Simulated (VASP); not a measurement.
# ZrB2 (P6/mmm) in VASP: notebook, part 2 of 2

VASP 6.6.1. The steps go on from the part before.

## Step 4: Single point, PBEsol+D3(BJ) (volume scaled by 0.98)

Input file INCAR:

```
PREC = Accurate
ENCUT = 520
EDIFF = 1E-6
ISMEAR = 0
SIGMA = 0.05
LREAL = False
LASPH = True
NELM = 60
ALGO = Normal
ISIF = 2
LWAVE = False
LCHARG = False
GGA = PS
IVDW = 12
NBANDS = 16
```

Input file KPOINTS:

```
regular mesh
0
Gamma
  8 8 8
```

Input file POSCAR:

```
ZrB2
1.0
    3.1133179537      0.0000000000      0.0000000000
   -1.5566589769      2.6962124380      0.0000000000
    0.0000000000      0.0000000000      3.4432818851
Zr B
1 2
Direct
    0.0000000000      0.0000000000      0.0000000000
    0.3333333333      0.6666666667      0.5000000000
    0.6666666667      0.3333333333      0.5000000000
```

Potentials or basis: VASP PAW PBE potentials, release 64 (Zr_sv, B).

The run is started by

```
> cat potpaw_PBE.64/Zr_sv/POTCAR potpaw_PBE.64/B/POTCAR > POTCAR
> mpirun -np 1 vasp_std > vasp.out
```

OUTCAR:

```text
PREC = Accurate
   ENCUT = 520
   EDIFF = 1E-6
   ISMEAR = 0
   LREAL = False
   LASPH = True
   NELM = 60
   ISIF = 2
   GGA = PS
   IVDW = 12
 IVDW          = 12

 ion  position               nearest neighbor table
   1  0.000  0.000  0.000-   2 2.49   3 2.49   2 2.49   3 2.49   3 2.49   3 2.49   2 2.49   2 2.49
                             3 2.49   3 2.49   2 2.49   2 2.49
   2  0.333  0.667  0.500-   3 1.80   3 1.80   3 1.80   1 2.49   1 2.49   1 2.49   1 2.49   1 2.49
                             1 2.49
   3  0.667  0.333  0.500-   2 1.80   2 1.80   2 1.80   1 2.49   1 2.49   1 2.49   1 2.49   1 2.49
                             1 2.49
[... 660 lines left out ...]
  Direction    XX          YY          ZZ          XY          YZ          ZX
  --------------------------------------------------------------------------------------
  -------------------------------------------------------------------------------------
  Total       1.06975     1.06975     1.09425    -0.00000     0.00000     0.00000
  in kB      59.29827    59.29827    60.65648    -0.00000     0.00000     0.00000
  external pressure =       59.75 kB  Pullay stress =        0.00 kB

 VOLUME and BASIS-vectors are now :
 -----------------------------------------------------------------------------
  energy-cutoff  :      520.00
  volume of cell :       28.90
      direct lattice vectors                 reciprocal lattice vectors
     3.113317954  0.000000000  0.000000000     0.321200730  0.185445328  0.000000000
    -1.556658977  2.696212438  0.000000000     0.000000000  0.370890656  0.000000000
     0.000000000  0.000000000  3.443281885     0.000000000  0.000000000  0.290420603

 POSITION                                       TOTAL-FORCE (eV/Angst)
 -----------------------------------------------------------------------------------
      0.00000      0.00000      0.00000         0.000000     -0.000000      0.000000
     -0.00000      1.79747      1.72164         0.000000     -0.000000      0.000000
      1.55666      0.89874      1.72164        -0.000000      0.000000      0.000000
 -----------------------------------------------------------------------------------
    total drift:                               -0.000000      0.000000      0.000000

  FREE ENERGIE OF THE ION-ELECTRON SYSTEM (eV)
  ---------------------------------------------------
  free  energy   TOTEN  =       -27.5126582494 eV

  energy  without entropy=      -27.5120096204  energy(sigma->0) =      -27.51233393
```

OSZICAR:

```text
N       E                     dE             d eps       ncg     rms          rms(c)
DAV:   1     0.103544598371E+03    0.10354E+03   -0.97142E+03  1600   0.113E+03
DAV:   2    -0.249143166090E+02   -0.12846E+03   -0.12243E+03  2128   0.294E+02
DAV:   3    -0.288902326337E+02   -0.39759E+01   -0.39616E+01  2336   0.456E+01
DAV:   4    -0.289673781107E+02   -0.77145E-01   -0.77134E-01  2024   0.551E+00
DAV:   5    -0.289682404363E+02   -0.86233E-03   -0.86231E-03  2368   0.496E-01    0.254E+01
DAV:   6    -0.264072384925E+02    0.25610E+01   -0.53701E+00  2040   0.163E+01    0.107E+01
DAV:   7    -0.263506297976E+02    0.56609E-01   -0.62791E-01  2208   0.508E+00    0.376E+00
DAV:   8    -0.263513304584E+02   -0.70066E-03   -0.99264E-02  1896   0.257E+00    0.412E-01
DAV:   9    -0.263482480750E+02    0.30824E-02   -0.15357E-02  1928   0.965E-01    0.194E-01
DAV:  10    -0.263479866039E+02    0.26147E-03   -0.13143E-03  1904   0.343E-01    0.367E-02
DAV:  11    -0.263479918926E+02   -0.52887E-05   -0.48774E-05  2136   0.648E-02    0.121E-02
DAV:  12    -0.263479901235E+02    0.17690E-05   -0.31968E-06  1912   0.169E-02    0.590E-03
DAV:  13    -0.263479899614E+02    0.16212E-06   -0.33600E-07  1016   0.575E-03
   1 F= -.27512658E+02 E0= -.27512334E+02  d E =-.648629E-03
```

It took 14 s on 1 thread of AMD EPYC 9R45 (Zen 5), shared host; peak memory 0.14 GiB.

What came out:

| Quantity | Value |
| --- | --- |
| Free energy | -27.5127 eV |
| Pressure | 6.0 GPa |
| Band gap on the k mesh | zero (band 9 reaches 11.65 eV, above the bottom of band 10 at 11.05 eV) |
| Dispersion energy per atom | -0.388 eV |

Caveat: the cell differs from its parent crystal (volume scaled by 0.98); the PAW data sets were made with another functional, which shifts forces and pressure a little; pairwise dispersion overbinds metals, which lowers pressure and volume.

## Step 5: Single point, PBE+D4

This run uses another cell than the first one, of 9.94 Å³/atom, 1.035 times its volume.

Input file INCAR:

```
SYSTEM = ZrB2
ALGO = Normal ; EDIFF = 1E-6
ENCUT = 520 ; GGA = PE
ISIF = 2 ; ISMEAR = 0
IVDW = 13 ; LASPH = .TRUE.
LCHARG = .TRUE. ; LELF = .TRUE.
LREAL = .FALSE. ; LVHAR = .TRUE.
LWAVE = .FALSE. ; NBANDS = 16
NELM = 80 ; PREC = Accurate
SIGMA = 0.05
```

Input file KPOINTS:

```
k-points
0
G
  8 8 8
  0 0 0
```

Input file POSCAR:

```
ZrB2
1.0
    3.1460579204      0.0000000000      0.0000000000
   -1.5730289602      2.7245660808      0.0000000000
    0.0000000000      0.0000000000      3.4796452626
Zr B
1 2
Direct
    0.0000000000      0.0000000000      0.0000000000
    0.3333333333      0.6666666667      0.5000000000
    0.6666666667      0.3333333333      0.5000000000
```

The run is started by

```
> cat potpaw_PBE.64/Zr_sv/POTCAR potpaw_PBE.64/B/POTCAR > POTCAR
> mpirun -np 1 vasp_std > vasp.out
```

Wall time 15 s (1 thread of AMD EPYC 9R45 (Zen 5), shared host); peak memory 0.13 GiB.

The run converged. Its results:

| Item | Value |
| --- | --- |
| Free energy | -25.9245 eV |
| Pressure | 2.5 GPa |
| Band gap on the k mesh | zero (band 9 reaches 11.39 eV, above the bottom of band 10 at 10.82 eV) |
| Dispersion energy per atom | -0.326 eV |

Levels at points of the mesh, in eV from the Fermi level:
```
           k point  band 5  band 6  band 7  band 8  band 9  band 10  band 11  band 12  band 13  band 14
(0.00, 0.00, 0.00)  -12.81   -2.69   -2.69   -2.58   -2.22     3.59     3.59     4.45     4.45     5.01
(0.50, 0.00, 0.00)   -9.05   -8.48   -3.90   -3.06   -2.72     2.36     2.46     5.13     5.26     6.80
(0.00, 0.00, 0.50)  -10.63   -6.98   -0.96   -0.96    0.32     0.32     0.86     0.86     2.09     5.10
(0.50, 0.00, 0.50)  -10.03   -6.96   -4.71   -4.18   -1.89     4.05     4.25     5.54     6.67     6.82
```

Caveat: pairwise dispersion overbinds metals, which lowers pressure and volume.

## Step 6: Single point, PBE+D4

This run uses another cell than the first one, of 10.03 Å³/atom, 1.044 times its volume.

Input file INCAR:

```
  PREC = Accurate
  ENCUT = 520
  EDIFF = 1E-7
  ISMEAR = 0
  SIGMA = 0.05
  LREAL = F
  LASPH = T
  NELM = 100
  ALGO = Normal
  ISIF = 2
  LWAVE = F
  LCHARG = F
  GGA = PE
  IVDW = 13
  NBANDS = 16
```

Input file KPOINTS:

```
Automatic mesh
0
Gamma
  8 8 8
```

Input file POSCAR:

```
ZrB2
1.0
    3.1547135557      0.0000000000      0.0000000000
   -1.5773567778      2.7320620809      0.0000000000
    0.0000000000      0.0000000000      3.4920290223
Zr B
1 2
Direct
    0.0000000000      0.0000000000      0.0000000000
    0.3333333333      0.6666666667      0.5000000000
    0.6666666667      0.3333333333      0.5000000000
```

Potentials or basis: VASP PAW PBE potentials, release 64 (Zr_sv, B).

The run is started by

```
> cat potpaw_PBE.64/Zr_sv/POTCAR potpaw_PBE.64/B/POTCAR > POTCAR
> mpirun -np 1 vasp_std > vasp.out
```

Run time: 15 s. Hardware: 1 thread of AMD EPYC 9R45 (Zen 5), shared host; peak memory 0.13 GiB.

It converged, with:

- Free energy: -25.9269 eV
- Pressure: 0.2 GPa
- Band gap on the k mesh: zero (band 9 reaches 11.29 eV, above the bottom of band 10 at 10.72 eV)
- Dispersion energy per atom: -0.322 eV

Levels at points of the mesh, in eV from the Fermi level:
| k point | band 6 | band 7 | band 8 | band 9 | band 10 | band 11 | band 12 | band 13 |
| --- | --- | --- | --- | --- | --- | --- | --- | --- |
| (0.00, 0.00, 0.00) | -2.67 | -2.67 | -2.56 | -2.23 | 3.55 | 3.55 | 4.40 | 4.40 |
| (0.50, 0.00, 0.00) | -8.47 | -3.87 | -3.05 | -2.69 | 2.34 | 2.43 | 5.08 | 5.20 |
| (0.00, 0.00, 0.50) | -6.96 | -0.96 | -0.96 | 0.32 | 0.32 | 0.86 | 0.86 | 2.05 |
| (0.50, 0.00, 0.50) | -6.95 | -4.67 | -4.15 | -1.91 | 3.99 | 4.21 | 5.48 | 6.57 |

Caveat: pairwise dispersion overbinds metals, which lowers pressure and volume.

## Step 7: The runs side by side

| level | cell | gap on the mesh (eV) | pressure (GPa) |
| --- | --- | --- | --- |
| PBEsol+D3(BJ) | a = 3.111, b = 3.111, c = 3.438 Å, angles 90.0, 90.0, 120.0°, 3 atoms | none | 6.8 |
| PBEsol+D3(BJ) | a = 3.133, b = 3.133, c = 3.470 Å, angles 90.0, 90.0, 120.0°, 3 atoms | none | 0.4 |
| PBEsol+D3(BJ) | a = 3.113, b = 3.113, c = 3.443 Å, angles 90.0, 90.0, 120.0°, 3 atoms | none | 6.0 |
| PBE+D4 | a = 3.146, b = 3.146, c = 3.480 Å, angles 90.0, 90.0, 120.0°, 3 atoms | none | 2.5 |
| PBE+D4 | a = 3.155, b = 3.155, c = 3.492 Å, angles 90.0, 90.0, 120.0°, 3 atoms | none | 0.2 |

Alike in all rows: task single point; potentials or basis VASP PAW PBE potentials, release 64 (Zr_sv, B); no spin polarisation; k mesh 8 × 8 × 8; cutoff (eV) 520; smearing gaussian 0.05 eV.

Caveats: pairwise dispersion overbinds metals, which lowers pressure and volume; the PAW data sets were made with another functional, which shifts forces and pressure a little (some runs).

Total energies depend on the potentials used, so only differences within one code and one set of settings carry meaning.
